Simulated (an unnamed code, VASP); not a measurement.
**NaCuH3: VASP beside the unnamed code**

INCAR

```
  PREC = Accurate
  ENCUT = 600
  EDIFF = 1E-6
  ISMEAR = 0
  SIGMA = 0.2
  LREAL = False
  LASPH = True
  NELM = 80
  ALGO = Normal
  ISIF = 3
  LWAVE = False
  LCHARG = False
  GGA = PE
  IBRION = 2
  NSW = 80
  EDIFFG = -0.025
```

File KPOINTS:

```
Automatic mesh
0
Gamma
  6 6 4
```

Contents of POSCAR:

```
NaCuH3
1.0
    3.4915628244     -0.0215544717      0.0642502516
   -0.0215544717      3.5189255339     -0.0348595701
    0.1285005031     -0.0697191401      7.1689947062
Na Cu H
2 2 6
Direct
    0.5250668215      0.5072793438      0.2308557964
    0.4828395564      0.5202344957      0.7909038862
    0.9795598031      0.0078997663      0.5057831291
    0.9729647063      0.0419743413      1.0084876404
    0.6216760331     -0.0222359856      0.0258153191
    0.4451367897     -0.0577424482      0.4934759729
   -0.0657647170      0.5100518747      0.5099088607
    0.0374541513      0.4642400822      0.9770203806
   -0.0451615608     -0.0071675299      0.2173830570
    0.0462284165      0.0354660596      0.7403659577
```

Input for the unnamed code:

```yaml
crystal:
  lattice:
    - [3.4915628244, -0.0215544717, 0.0642502516]
    - [-0.0215544717, 3.5189255339, -0.0348595701]
    - [0.1285005031, -0.0697191401, 7.1689947062]
  atoms:
    - { symbol: Na, position: [0.5250668215, 0.5072793438, 0.2308557964] }
    - { symbol: Na, position: [0.4828395564, 0.5202344957, 0.7909038862] }
    - { symbol: Cu, position: [0.9795598031, 0.0078997663, 0.5057831291] }
    - { symbol: Cu, position: [0.9729647063, 0.0419743413, 1.0084876404] }
    - { symbol: H, position: [0.6216760331, -0.0222359856, 0.0258153191] }
    - { symbol: H, position: [0.4451367897, -0.0577424482, 0.4934759729] }
    - { symbol: H, position: [-0.065764717, 0.5100518747, 0.5099088607] }
    - { symbol: H, position: [0.0374541513, 0.4642400822, 0.9770203806] }
    - { symbol: H, position: [-0.0451615608, -0.0071675299, 0.217383057] }
    - { symbol: H, position: [0.0462284165, 0.0354660596, 0.7403659577] }
basis:
  ecutwfc: 420
kpoints:
  mp_grid: { grid: [6, 6, 4] }
hamiltonian:
  xc: pbe
scf:
  occupations: { method: gaussian, width: 0.2 }
  lower_state_search: "off"
output:
  forces: true
  stress: true
  eigenvalues: true
relax:
  adjacent_minimum: "off"
  f_tol: 0.025
  max_steps: 60
  cell: { stress_tol: 0.25 }
```

Change from the starting cell: cell x2, atoms moved at random (sigma 0.15 Å) and cell strained at random (1.5 %), then relaxed without symmetry.

Alike in both runs: task relaxation of cell and atoms; functional PBE; k mesh 6 × 6 × 4; occupations gaussian, width 0.2 eV; no spin polarisation.

|  | VASP | unnamed code |
| --- | --- | --- |
| version | VASP 6.6.1 | unnamed code |
| potentials or method | VASP PAW PBE potentials, release 64 (Na_pv, Cu, H) | scalar-relativistic, plane waves, PAW |
| plane-wave cutoff (eV) | 600 | 420 |
| valence electrons in the cell | 42 | 62 |

|  | VASP | unnamed code | unnamed code less VASP |
| --- | --- | --- | --- |
| gap on the k mesh at the Fermi level, each at its own relaxed structure (eV) | none | none | - |
| relaxed volume (Å³/atom) | 8.64 | 8.62 | -0.017 |
| relaxed length of the cell vector where the two differ most in proportion (Å) | 3.480 | 3.473 | -0.0062 |

A gap of «none» marks a metal or a gap that the smearing closes. VASP's potentials hold 42 valence electrons a cell and the unnamed code's 62, so a difference there can come from the potentials and not from the codes.

Time and hardware:

|  | VASP | unnamed code |
| --- | --- | --- |
| wall time | not given | 157 s |
| run on | 1 core | 1 thread |
| processor | Intel Xeon 8259CL | Arm Neoverse V2 |
| launch command | `mpirun -np 1 vasp_std > vasp.out` | `dft run input.yaml --threads 1 --pin off --max-ram 2560MiB --backend cpu --events-out ev --progress --plain --runs-dir out` |

Each run was timed once on a host shared with other jobs, which can slow it. The unnamed code's time covers its whole relaxation, of 6 steps. The unnamed code was a development build.
